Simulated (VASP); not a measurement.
# C19O2 in VASP: further runs

The runs below take C19O2 through single point, with PBEsol.

Program: VASP 6.6.1. These are calculated values, not measurements. Logs are shortened: lines on timing, memory, paths and dates and some standing lists are left out, and cuts for length are marked.

## (1) The cell of the first run

The cell holds a slab with vacuum, 21 atoms: a = 7.398 Å, b = 7.398 Å, c = 13.000 Å, α = 90.00°, β = 90.00°, γ = 120.00°.

## (2) Single point, PBEsol

The input, INCAR:

```
ALGO     = Normal         # electronic algorithm
EDIFF    = 1E-6           # SCF threshold, eV
ENCUT    = 1000           # plane-wave cutoff, eV
GGA      = PS             # functional
GGA_COMPAT= F            
ISIF     = 2              # what is computed and relaxed
ISMEAR   = 0              # smearing method
LASPH    = T              # aspherical terms in the spheres
LCHARG   = F              # write CHGCAR
LREAL    = Auto         
LWAVE    = F              # write WAVECAR
NBANDS   = 60             # bands
NELM     = 120            # most SCF steps
NELMDL   = -8           
PREC     = Accurate       # precision mode
SIGMA    = 0.02           # smearing width, eV
```

The input, KPOINTS:

```
k-points
0
Gamma
  2 2 1
```

The input, POSCAR:

```
C19O2
1.0
    7.3980000000      0.0000000000      0.0000000000
   -3.6990000000      6.4068560000      0.0000000000
    0.0000000000      0.0000000000     13.0000000000
C O
19 2
Direct
    0.0011760836     -0.0138654591      0.0611190769
    0.2252233174      0.0975077323      0.0611572308
    0.0011904091      0.3194886852      0.0610706923
    0.2252238377      0.4308283189      0.0611188462
    0.0011606806      0.6528187929      0.0611810000
    0.2252191204      0.7641706010      0.0611861538
    0.3344170051     -0.0138829404      0.0612012308
    0.5584896940      0.0974797935      0.0612857692
    0.3344321535      0.3194471672      0.0611810000
    0.5584953181      0.4308241047      0.0612376923
    0.3344376726      0.6527747775      0.0612050000
    0.5585061066      0.7641173768      0.0612566923
    0.6678107060     -0.0138746680      0.0612616923
    0.8919526148      0.0975205311      0.0611002308
    0.6677968127      0.3194819737      0.0612238462
    0.8919275796      0.4308470488      0.0611341538
    0.6678029252      0.6527972534      0.0612306154
    0.8919058971      0.7641721618      0.0611755385
    0.7279016847      0.1448460836      0.3370743846
    0.5476668025      0.0757185740      0.3429242308
    0.9082781922      0.2144563574      0.3317523077
```

Potentials or basis: VASP PAW PBE potentials, release 64 (C_h, O_h).

Run with:

```console
cat potpaw_PBE.64/C_h/POTCAR potpaw_PBE.64/O_h/POTCAR > POTCAR
mpirun -np 1 vasp_std > vasp.out
```

OUTCAR:

```text
EDIFF = 1E-6
   ENCUT = 1000
   GGA = PS
   ISIF = 2
   ISMEAR = 0
   LASPH = T
   LREAL = Auto
   NELM = 120
   NELMDL = -8
   PREC = Accurate

 ion  position               nearest neighbor table
   1  0.001  0.986  0.061-  14 1.41  18 1.42   2 1.44
   2  0.225  0.098  0.061-   7 1.41   9 1.42   1 1.44
   3  0.001  0.319  0.061-  16 1.41  14 1.42   4 1.44
   4  0.225  0.431  0.061-   9 1.41  11 1.42   3 1.44
   5  0.001  0.653  0.061-  18 1.41  16 1.42   6 1.44
   6  0.225  0.764  0.061-  11 1.41   7 1.42   5 1.44
[... 10 lines left out ...]
  17  0.668  0.653  0.061-  12 1.41  10 1.42  18 1.44
  18  0.892  0.764  0.061-   5 1.41   1 1.42  17 1.44
  19  0.728  0.145  0.337-  20 1.17  21 1.17
  20  0.548  0.076  0.343-  19 1.17
  21  0.908  0.214  0.332-  19 1.17

  LATTYP: Found a hexagonal cell.
 ALAT       =     7.3980000000
 C/A-ratio  =     1.7572316842

  Lattice vectors:

 A1 = (   7.3980000000,   0.0000000000,   0.0000000000)
 A2 = (  -3.6990000000,   6.4068560000,   0.0000000000)
 A3 = (   0.0000000000,   0.0000000000,  13.0000000000)

Analysis of symmetry for initial positions (statically):
=====================================================================
 Subroutine PRICEL returns:
 Original cell was already a primitive cell.

 Routine SETGRP: Setting up the symmetry group for a
 hexagonal supercell.

 Subroutine GETGRP returns: Found  1 space group operations
 (whereof  1 operations were pure point group operations)
 out of a pool of 24 trial point group operations.

The static configuration has the point symmetry C_1 .

Analysis of symmetry for dynamics (positions and initial velocities):
=====================================================================
 Subroutine PRICEL returns:
 Original cell was already a primitive cell.

 Routine SETGRP: Setting up the symmetry group for a
 hexagonal supercell.

 Subroutine GETGRP returns: Found  1 space group operations
 (whereof  1 operations were pure point group operations)
 out of a pool of 24 trial point group operations.

The dynamic configuration has the point symmetry C_1 .

 Subroutine INISYM returns: Found  1 space group operations
 (whereof  1 operations are pure point group operations),
[... 113 lines left out ...]
   EDIFF  = 0.1E-05   stopping-criterion for ELM
   LREAL  =      T    real-space projection
   EDIFFG = 0.1E-04   stopping-criterion for IOM
   NSW    =      0    number of steps for IOM
   IBRION =     -1    ionic relax: 0-MD 1-quasi-New 2-CG
   NFREE  =      0    steps in history (QN), initial steepest desc. (CG)
   ISIF   =      2    stress and relaxation
   ISYM   =      2    0-nonsym 1-usesym 2-fastsym
   POTIM  = 0.5000    time-step for ionic-motion
   TEBEG  =    0.0;   TEEND  =   0.0 temperature during run
   PSTRESS=    0.0 pullay stress
   NELECT =      88.0000    total number of electrons
   NUPDOWN=      -1.0000    fix difference up-down
   EMIN   =  10.00;   EMAX   =-10.00  energy-range for DOS
   EFERMI =   0.00;   METHOD = LEGACY
   ISMEAR =     0;   SIGMA  =   0.02  broadening in eV -4-tet -1-fermi 0-gaus
   EFERMI_NEDOS =   21; number of points for ismear=-14 and -15
   IALGO  =     38    algorithm
   IMIX   =      4    mixing-type and parameters
     AMIX     =   0.40;   BMIX     =  1.00
     AMIX_MAG =   1.60;   BMIX_MAG =  1.00
  volume/ion in A,a.u.               =      29.34       198.01
  Fermi-wavevector in a.u.,A,eV,Ry     =   0.855726  1.617088  9.963102  0.732267
  Thomas-Fermi vector in A             =   1.972520
   LORBIT       =      0    0 simple, 1 ext, 2 COOP (PROOUT), +10 PAW based schemes
   GGA     = PS    functional components
   LHFCALC =     F    Hartree Fock is set to
   AEXX    =    0.0000 exact exchange contribution
   IVDW    =     0    specifies the selected vdW correction
   LEPSILON=     F    determine dielectric tensor
   LRPA    =     F    only Hartree local field effects (RPA)
 non-spin polarized calculation
 Gauss-broadening in eV      SIGMA  =   0.02
  energy-cutoff  :     1000.00
  volume of cell :      616.17
 maximum number of plane-waves:     44250
 NGX is ok and might be reduce to    80
   NGX = 39   NGY = 39   NGZ = 67

 number of electron      87.9999999 magnetization

 Free energy of the ion-electron system (eV)
  ---------------------------------------------------
  ext. energy  EPLUGINS =         0.00000000
  ---------------------------------------------------
  free energy    TOTEN  =      -197.35906306 eV

  energy without entropy =     -197.35906306  energy(sigma->0) =     -197.35906306

 E-fermi :  -1.4352     XC(G=0):  -4.0501

 val. band max:       -1.5129090721   @ k =   0.0000   0.0000   0.0000
 cond. band min:      -1.3580795580   @ k =   0.0000   0.0000   0.0000
 fundamental gap:      0.1548295141
 Fermi energy:        -1.4351756641

 k-point     1 :       0.0000    0.0000    0.0000
  band No.  band energies     occupation
      1     -26.0943      2.00000
      2     -25.0936      2.00000
      3     -20.9203      2.00000
      4     -18.3418      2.00000
      5     -18.3404      2.00000
      6     -18.3317      2.00000
[... 225 lines left out ...]
     55       3.7536      0.00000
     56       4.1728      0.00000
 [bands above 56 left out]

------------------------ aborting loop because EDIFF is reached ----------------------------------------

  FORCE on cell =-STRESS in cart. coord.  units (eV):
  Direction    XX          YY          ZZ          XY          YZ          ZX
  --------------------------------------------------------------------------------------
  -------------------------------------------------------------------------------------
  Total       -1.9320660     -3.3114295     -0.0874389      4.7937995     -0.0181106     -0.0375010
  in kB       -5.0237718     -8.6104025     -0.2273592     12.4648716     -0.0470913     -0.0975105
  external PRESSURE =      -4.6205112 kB  Pullay stress =       0.0000000 kB

 VOLUME and BASIS-vectors are now :
 -----------------------------------------------------------------------------
  energy-cutoff  :     1000.00
  volume of cell :      616.17
      direct lattice vectors                 reciprocal lattice vectors
     7.398000000  0.000000000  0.000000000     0.135171668  0.078041398  0.000000000
    -3.699000000  6.406856000  0.000000000     0.000000000  0.156082796  0.000000000
     0.000000000  0.000000000 13.000000000     0.000000000  0.000000000  0.076923077

 POSITION                                       TOTAL-FORCE (eV/Angst)
 -----------------------------------------------------------------------------------
     -3.63901      6.31802      0.79455        -0.001231      0.007460      0.002467
      1.30552      0.62472      0.79504        -0.000344     -0.007799     -0.000349
     -1.17298      2.04692      0.79392        -0.000445      0.004252     -0.006137
      0.07257      2.76025      0.79455        -0.001863     -0.005563      0.004024
     -2.40619      4.18252      0.79535         0.000940      0.004019     -0.001714
     -1.16050      4.89593      0.79542        -0.001052     -0.004621      0.000706
[... 13 lines left out ...]
      3.77156      0.48512      4.45802        -0.099013     -0.052206     -0.002468
      5.92617      1.37399      4.31278         0.101357      0.031326     -0.018990
 -----------------------------------------------------------------------------------
    total drift:                                0.002307     -0.000753     -0.001776

  FREE ENERGIE OF THE ION-ELECTRON SYSTEM (eV)
  ---------------------------------------------------
  free  energy   TOTEN  =      -197.3590630575 eV

  energy  without entropy=     -197.3590630552  energy(sigma->0) =     -197.35906306
```

OSZICAR:

```text
N       E                     dE             d eps       ncg     rms          rms(c)
DAV:   1     0.969474806698E+03    0.96947E+03   -0.48945E+04   480   0.195E+03
DAV:   2     0.241449801803E+02   -0.94533E+03   -0.89963E+03   728   0.333E+02
DAV:   3    -0.197652543090E+03   -0.22180E+03   -0.22067E+03   552   0.166E+02
[... 17 lines left out ...]
DAV:  21    -0.197359018901E+03   -0.15986E-03   -0.14275E-05   460   0.919E-03    0.139E-03
DAV:  22    -0.197359051151E+03   -0.32251E-04   -0.21176E-06   456   0.408E-03    0.779E-04
DAV:  23    -0.197359058209E+03   -0.70580E-05   -0.23778E-07   332   0.189E-03    0.373E-04
DAV:  24    -0.197359062175E+03   -0.39655E-05   -0.33863E-07   336   0.145E-03    0.167E-04
DAV:  25    -0.197359063058E+03   -0.88288E-06   -0.70996E-08   324   0.813E-04
   1 F= -.19735906E+03 E0= -.19735906E+03  d E =-.233298E-08
```

stdout:

```text
POSCAR found type information on POSCAR C O
 POSCAR found :  2 types and      21 ions
 scaLAPACK will be used
 -----------------------------------------------------------------------------
|                                                                             |
|                                                                             |
|     You enforced a specific xc type in the INCAR file but a different       |
|     I HOPE YOU KNOW WHAT YOU ARE DOING!                                     |
|                                                                             |
 -----------------------------------------------------------------------------

 LDA part: xc-table for (Slater+PW92), standard interpolation
 POSCAR, INCAR and KPOINTS ok, starting setup
 FFT: planning ... GRIDC
 FFT: planning ... GRID_SOFT
 FFT: planning ... GRID
 WAVECAR not read
 entering main loop
```

Run time: 39 min. Hardware: 1 thread of AMD EPYC, shared host; peak memory 1.6 GiB.

What came out:

| Property | Result |
| --- | --- |
| Free energy | -197.3591 eV |
| Largest force | 0.112 eV/Å |
| Band gap on the k mesh | 0.15 eV |

Forces in eV/Å, atoms in the order of the input:
```
C   -0.001  0.007  0.002
C    0.000 -0.008  0.000
C    0.000  0.004 -0.006
C   -0.002 -0.006  0.004
C    0.001  0.004 -0.002
C   -0.001 -0.005  0.001
C    0.003  0.008  0.004
C    0.001 -0.005 -0.008
C    0.000  0.007  0.000
C    0.002 -0.007  0.000
C    0.002  0.005 -0.002
C    0.000 -0.003  0.002
C    0.001  0.006 -0.001
C   -0.001 -0.006 -0.002
C    0.001  0.005  0.003
C    0.000 -0.005  0.002
C    0.000  0.005 -0.002
C    0.000 -0.005  0.002
C   -0.008  0.018  0.024
O   -0.099 -0.052 -0.002
O    0.101  0.031 -0.019
```

Levels at points of the mesh, in eV from the valence-band top:
```tsv
k point	band 41	band 42	band 43	band 44	band 45	band 46	band 47	band 48
(0.00, 0.00, 0.00)	-3.11	-2.75	0.00	0.00	0.15	0.16	3.04	4.04
(0.50, 0.00, 0.00)	-2.59	-2.56	-2.56	-2.36	1.85	2.54	2.55	2.61
(0.00, 0.50, 0.00)	-2.63	-2.55	-2.54	-2.27	1.71	2.50	2.51	2.67
(0.50, 0.50, 0.00)	-2.62	-2.57	-2.56	-2.22	1.62	2.54	2.56	2.65
```

Caveat: the k points lie up to 0.49 Å⁻¹ apart; there is no dipole correction, which matters where the two faces differ; the PAW data sets were made with another functional, which shifts forces and pressure a little.

## (3) Single point, PBEsol

The input, INCAR:

```
SYSTEM = C19O2
  PREC = Accurate
  ENCUT = 1000
  EDIFF = 1E-6
  ISMEAR = 0
  SIGMA = 0.02
  LREAL = Auto
  LASPH = .TRUE.
  NELM = 120
  ALGO = Normal
  ISIF = 2
  LWAVE = .FALSE.
  LCHARG = .FALSE.
  GGA = PS
  NBANDS = 60
  GGA_COMPAT = .FALSE.
  NELMDL = -8
```

The input, KPOINTS:

```
regular mesh
0
G
  2 2 1
  0 0 0
```

The input, POSCAR:

```
C19O2
1.0
    7.3980000000      0.0000000000      0.0000000000
   -3.6990000000      6.4068560000      0.0000000000
    0.0000000000      0.0000000000     13.0000000000
C O
19 2
Direct
    0.0015130503     -0.0137970949      0.0625469231
    0.2255634423      0.0975970117      0.0625200000
    0.0015213233      0.3195403487      0.0625083846
    0.2255700958      0.4309274315      0.0625667692
    0.0015015571      0.6528738901      0.0625509231
    0.2255705106      0.7642575391      0.0625204615
    0.3347547364     -0.0138273749      0.0625151538
    0.5588866053      0.0975793743      0.0626790769
    0.3347776248      0.3195133463      0.0626069231
    0.5588894218      0.4309372647      0.0626996923
    0.3347894746      0.6528365863      0.0625910769
    0.5588894133      0.7642338145      0.0626619231
    0.6682091340     -0.0138069281      0.0626770000
    0.8923231482      0.0976238579      0.0625589231
    0.6682125017      0.3195793694      0.0627018462
    0.8923189298      0.4309655157      0.0625608462
    0.6681995687      0.6528898105      0.0626676154
    0.8922945035      0.7642940625      0.0625998462
    0.6146175957      0.1444814742      0.3286276923
    0.4337272397      0.0726264177      0.3326303077
    0.7955515596      0.2163488613      0.3250859231
```

Potentials or basis: VASP PAW PBE potentials, release 64 (C_h, O_h).

Run with:

```console
cat potpaw_PBE.64/C_h/POTCAR potpaw_PBE.64/O_h/POTCAR > POTCAR
mpirun -np 1 vasp_std > vasp.out
```

It took 15 min on 1 thread of Intel Xeon Platinum 8488C (Sapphire Rapids), shared host; peak memory 1.6 GiB.

The run converged. Its results:

| Item | Value |
| --- | --- |
| Free energy | -197.3647 eV |
| Largest force | 0.052 eV/Å |
| Band gap on the k mesh | 0.16 eV |

Forces on the atoms (eV/Å):
```
C    0.000 -0.001  0.000
C   -0.001  0.001  0.000
C    0.002 -0.002  0.000
C   -0.002  0.001  0.000
C    0.002 -0.001  0.000
C    0.000  0.002  0.000
C    0.002 -0.002  0.000
C   -0.003  0.001 -0.001
C    0.001 -0.002  0.000
C   -0.001  0.001  0.000
C    0.000 -0.001  0.000
C   -0.001  0.001  0.000
C    0.002 -0.001  0.000
C    0.000  0.001  0.000
C    0.000 -0.001  0.000
C   -0.001  0.001  0.000
C    0.002 -0.001  0.000
C   -0.002  0.001  0.000
C    0.001  0.001  0.000
O   -0.048 -0.020  0.003
O    0.048  0.021 -0.001
```

Levels at points of the mesh, in eV from the valence-band top:
| k point | band 41 | band 42 | band 43 | band 44 | band 45 | band 46 | band 47 | band 48 |
| --- | --- | --- | --- | --- | --- | --- | --- | --- |
| (0.00, 0.00, 0.00) | -3.11 | -2.75 | 0.00 | 0.00 | 0.16 | 0.16 | 3.06 | 4.05 |
| (0.50, 0.00, 0.00) | -2.59 | -2.56 | -2.55 | -2.36 | 1.86 | 2.54 | 2.55 | 2.61 |
| (0.00, 0.50, 0.00) | -2.62 | -2.55 | -2.54 | -2.27 | 1.71 | 2.50 | 2.51 | 2.68 |
| (0.50, 0.50, 0.00) | -2.61 | -2.57 | -2.56 | -2.22 | 1.62 | 2.54 | 2.56 | 2.66 |

Caveat: the k points lie up to 0.49 Å⁻¹ apart; there is no dipole correction, which matters where the two faces differ; the PAW data sets were made with another functional, which shifts forces and pressure a little.
